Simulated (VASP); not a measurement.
Write the native input for VASP 6.6.1 that does the following.

```
Task                   : relaxation of the atoms
Functional             : PBEsol
Potentials or basis    : VASP PAW PBE potentials, release 64 (Ga_d, P)
Cutoff                 : 450 eV
k mesh                 : 8 × 8 × 8
Occupations            : gaussian, width 0.02 eV
Spin                   : no spin polarisation
Dipole correction      : no
Further INCAR settings : ALGO = Normal; EDIFF = 1e-07; IBRION = 2; EDIFFG = -0.002; NSW = 60
```

The structure of GaP (sol2) lies in POSCAR:

```
GaP
1.0
   -0.0144187471      2.7066615199      2.7310594790
    2.7066615199     -0.0144187471      2.7310594790
    2.6922427728      2.6922427728      0.0000000000
Ga P
1 1
Direct
   -0.0007734212     -0.0007734212      0.0007734212
    0.2507734212      0.2507734212      0.2492265788
```

This cell differs from its parent crystal: strained cell.

The input as run:

INCAR

```
SYSTEM = GaP
ALGO = Normal ; EDIFF = 1E-7
EDIFFG = -0.002 ; ENCUT = 450
GGA = PS ; GGA_COMPAT = .FALSE.
IBRION = 2 ; ISIF = 2
ISMEAR = 0 ; LASPH = .TRUE.
LCHARG = .FALSE. ; LREAL = .FALSE.
LWAVE = .FALSE. ; NELM = 120
NELMIN = 4 ; NSW = 60
PREC = Accurate ; SIGMA = 0.02
```

KPOINTS

```
k-points
0
G
  8 8 8
  0 0 0
```

Potentials or basis: VASP PAW PBE potentials, release 64 (Ga_d, P).

Launch:

```bash
$ cat potpaw_PBE.64/Ga_d/POTCAR potpaw_PBE.64/P/POTCAR > POTCAR
$ mpirun -np 1 vasp_std > vasp.out
```

Results of the run:

```json
{
  "Energy gained by relaxing": "0.0 meV/atom",
  "Ionic steps": "2",
  "Pressure after relaxing": "0.3 GPa",
  "Band gap on the k mesh": "1.41 eV, indirect (least direct gap 1.78 eV)"
}
```

Caveat: the cell differs from its parent crystal (strained cell); the PAW data sets were made with another functional, which shifts forces and pressure a little.

It took 91 s on 1 thread of Intel Xeon 8259CL, with other jobs on the host, peak memory 0.18 GiB.
